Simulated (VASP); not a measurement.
Set up this calculation in VASP 6.6.1, as the native input.

| Item | Value |
| --- | --- |
| Task | single point |
| Functional | PBE |
| Potentials or basis | VASP PAW PBE potentials, release 64 (Zr_sv, H) |
| Cutoff | 500 eV |
| k mesh | 4 × 4 × 4 |
| Occupations | gaussian, width 0.1 eV |
| Spin | collinear spin |
| Starting moments | [1.0, 1.0, 1.0, 0.0] μB |
| Dipole correction | no |
| Further INCAR settings | ALGO = Normal; EDIFF = 1e-06; NBANDS = 30 |

The structure of Zr3H lies in POSCAR:

```
Zr3H
1.0
   -2.6945240222      2.6945240222      2.6945240222
    2.6945240222     -2.6945240222      2.6945240222
    2.6945240222      2.6945240222     -2.6945240222
Zr H
3 1
Direct
    0.0000000000      0.5000000000      0.5000000000
    0.5000000000      0.0000000000      0.5000000000
    0.5000000000      0.5000000000      0.0000000000
    0.0000000000      0.0000000000      0.0000000000
```

The cell was generated, and may not be a known phase.

The input as run:

INCAR

```
SYSTEM = Zr3H
PREC = Accurate
ENCUT = 500
EDIFF = 1E-6
ISMEAR = 0
SIGMA = 0.1
LREAL = .FALSE.
LASPH = .TRUE.
NELM = 200
ALGO = Normal
ISIF = 2
LWAVE = .FALSE.
LCHARG = .TRUE.
ISPIN = 2
MAGMOM = 1 1 1 0
LORBIT = 11
LMAXMIX = 4
GGA = PE
LELF = .TRUE.
LVHAR = .TRUE.
NBANDS = 30
GGA_COMPAT = .FALSE.
```

KPOINTS

```
regular mesh
0
G
  4 4 4
  0 0 0
```

Potentials or basis: VASP PAW PBE potentials, release 64 (Zr_sv, H).

Run with:

```console
$ cat potpaw_PBE.64/Zr_sv/POTCAR potpaw_PBE.64/H/POTCAR > POTCAR
$ mpirun -np 1 vasp_std > vasp.out
```

It gave:

- Pressure: -0.1 GPa
- Net moment: 0.00 μB per cell
- Valence electrons inside the program's atomic spheres: Zr 10.11; H 0.44

Caveat: the k points lie up to 0.41 Å⁻¹ apart.

Run time: 42 s on 1 thread of Intel Xeon 8481C, with other jobs on the host, peak memory 0.24 GiB.
